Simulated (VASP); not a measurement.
N2, 2 atoms in the cell. The cell holds a molecule in a box, 2 atoms: a = 15.000 Å, b = 15.500 Å, c = 16.000 Å, α = 90.00°, β = 90.00°, γ = 90.00°. 

```yaml
Program: VASP 6.6.1
Task: single point
Functional: PBE
Dispersion: D3(BJ)
Potentials_or_basis: VASP PAW PBE potentials, release 64 (N_h)
Cutoff: 1000 eV
k_mesh: 1 × 1 × 1
Occupations: gaussian, width 0.005 eV
Spin: no spin polarisation
Dipole_correction: no
Further_INCAR_settings: ALGO = Normal; EDIFF = 1e-06; NBANDS = 12; ISYM = 0; NELMDL = -8
```

Potentials or basis: VASP PAW PBE potentials, release 64 (N_h).

Command:

```sh
$ cat potpaw_PBE.64/N_h/POTCAR > POTCAR
$ mpirun -np 1 vasp_gam > vasp.out
```

Hardware: 1 thread of Intel(R) Xeon(R) Platinum 8259CL CPU @ 2.50GHz (Skylake/Cascade Lake) (shared host).

Task: Estimate the wall time of this run.

Result: Run time: 13 min on 1 thread of Intel(R) Xeon(R) Platinum 8259CL CPU @ 2.50GHz (Skylake/Cascade Lake) (shared host), peak memory 5.1 GiB. Counts: scf iterations 24, k points 1.
